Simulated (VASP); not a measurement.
Runs of VASP 6.6.1 on Ge. The structure is that of space group P6_3/mmc (No. 194), or close to it. The cells are those of the table. This isn't the form of Ge at room conditions, which is diamond.

| task | cell | gap on the mesh (eV) | pressure (GPa) | largest force (eV/Å) |
| --- | --- | --- | --- | --- |
| electric field gradients | a = 3.984, b = 3.984, c = 6.577 Å, angles 90.0, 90.0, 120.0°, 4 atoms | none | 3.6 | 0.01 |
| single point | a = 4.011, b = 4.011, c = 6.621 Å, angles 90.0, 90.0, 120.0°, 4 atoms | 0.05 | 2.1 | 0.01 |
| single point | a = 4.076, b = 4.076, c = 6.729 Å, angles 90.0, 90.0, 120.0°, 4 atoms | none | (a) | 0.01 |
| single point | a = 4.024, b = 4.024, c = 6.643 Å, angles 90.0, 90.0, 120.0°, 4 atoms | (b) | 1.4 | - |
| single point | a = 3.984, b = 3.984, c = 6.577 Å, angles 90.0, 90.0, 120.0°, 4 atoms | none | 3.6 | 0.01 |
| single point | a = 3.916, b = 3.916, c = 6.465 Å, angles 90.0, 90.0, 120.0°, 4 atoms | none | 8.0 | 0.03 |
| single point | a = 3.944, b = 3.944, c = 6.510 Å, angles 90.0, 90.0, 120.0°, 4 atoms | none | 6.1 | 0.02 |
| electric field gradients | a = 3.944, b = 3.944, c = 6.510 Å, angles 90.0, 90.0, 120.0°, 4 atoms | none | 6.1 | 0.02 |
| single point | a = 4.050, b = 4.050, c = 6.686 Å, angles 90.0, 90.0, 120.0°, 4 atoms | none | 0.2 | 0.01 |
| single point | a = 3.971, b = 3.971, c = 6.555 Å, angles 90.0, 90.0, 120.0°, 4 atoms | none | 4.3 | 0.01 |

Alike in all rows: level PBE; potentials or basis VASP PAW PBE potentials, release 64 (Ge_d); no spin polarisation; k mesh 11 × 11 × 6; cutoff (eV) 520; smearing fermi-dirac 0.05 eV.

Q: Estimate the missing entries.

A: (a) -0.9; (b) 0.02.

Caveats: semilocal functionals underestimate gaps, and a narrow one can read as zero (at least some runs); the cell stands under pressure (at least some runs); the smearing spreads over this small gap (at least some runs).

A k mesh can miss the band edges, and the runs leave out spin-orbit coupling on Ge.

A gap of «none» marks levels without a gap at the run's occupations.

Cost: 10 timed runs behind this (inputs of 4 atoms) took 68 s to 4.4 min of wall time each (median 2.8 min), on one MPI rank of various AMD EPYC and Intel Xeon processors. Launch command: `mpirun -np 1 vasp_std > vasp.out`. The hosts were shared, so the times are rough.
